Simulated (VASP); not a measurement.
Runs of VASP 6.6.1 on In3Cu. The structure is that of space group Pm-3m (No. 221), or close to it. The cells are those of the table. 

| level | potentials or basis | spin | U | cell | k mesh | cutoff (eV) | smearing | LDAUTYPE | hund's J | gap on the mesh (eV) | pressure (GPa) |
| --- | --- | --- | --- | --- | --- | --- | --- | --- | --- | --- | --- |
| PBE | VASP PAW PBE potentials, release 64 (In_d, Cu) | off | - | a = 4.483 Å, 4 atoms | 4 × 4 × 4 | 600 | tetrahedron | - | - | none | 2.1 |
| PBE | VASP PAW PBE potentials, release 64 (In_d, Cu) | non-collinear, zero start, SOC | - | a = 4.483 Å, 4 atoms | 4 × 4 × 4 | 600 | gaussian 0.1 eV | - | - | - | 1.1 |
| PBE | VASP PAW PBE potentials, release 64 (In_d, Cu) | off | - | a = 4.483 Å, 4 atoms | 4 × 4 × 4 | 600 | fermi-dirac 0.34 eV | - | - | none | 1.2 |
| BLYP+U | VASP PAW PBE potentials, release 64 (In_d, Cu_sv_GW) | off | In d U = 5.8 eV, J = 0.34 eV | a = 4.483 Å, 4 atoms | 2 × 2 × 2 | 820 | gaussian 0.1 eV | 1 | 0.34 | none | (a) |
| PBEsol | VASP PAW PBE potentials, release 64 (In_d, Cu) | off | - | a = 4.724 Å, 4 atoms | 4 × 4 × 4 | 600 | gaussian 0.1 eV | - | - | none | (b) |
| RPBE+U | VASP PAW PBE potentials, release 64 (In_d, Cu_sv_GW) | off | In d U = 6.9 eV, J = 0.55 eV | a = 4.318 Å, 4 atoms | 3 × 3 × 3 | 820 | gaussian 0.1 eV | 1 | 0.55 | none | 4.9 |

Alike in all rows: task single point.

**Question.** Fill in the values left out.

**Answer.** (a) 7.5; (b) -7.1.

Caveats: some runs use coarse meshes; spin-orbit coupling is left out, which moves the levels of the heavy elements (at least some runs); the PAW data sets were made with another functional, which shifts forces and pressure a little (at least some runs); U without spin polarisation on a metal has little footing (at least some runs); the U is typed as a test and isn't derived for this compound (at least some runs); tetrahedron occupations give inexact forces and stress in metals (at least some runs); so wide a smearing shifts energies and pressures (at least some runs); the cell stands under tension (at least some runs).

A k mesh can miss the band edges, and rows without SOC leave out spin-orbit coupling on In.

A gap of «none» marks levels without a gap at the run's occupations.

The runs don't all hold the same shells in valence.

Wall time of the runs with 4 atoms in the input: RPBE+U single point, 31 s; PBEsol single point, 45 s; PBE single point (2 runs), 46 to 58 s each; BLYP+U single point, 60 s; PBE single point with spin-orbit coupling, 4.2 min. They ran on one MPI rank of various AMD EPYC and Intel Xeon processors. Launch command of the longest: `mpirun -np 1 vasp_ncl > vasp.out`. Each time covers all that its run computed. The hosts were shared with other jobs.
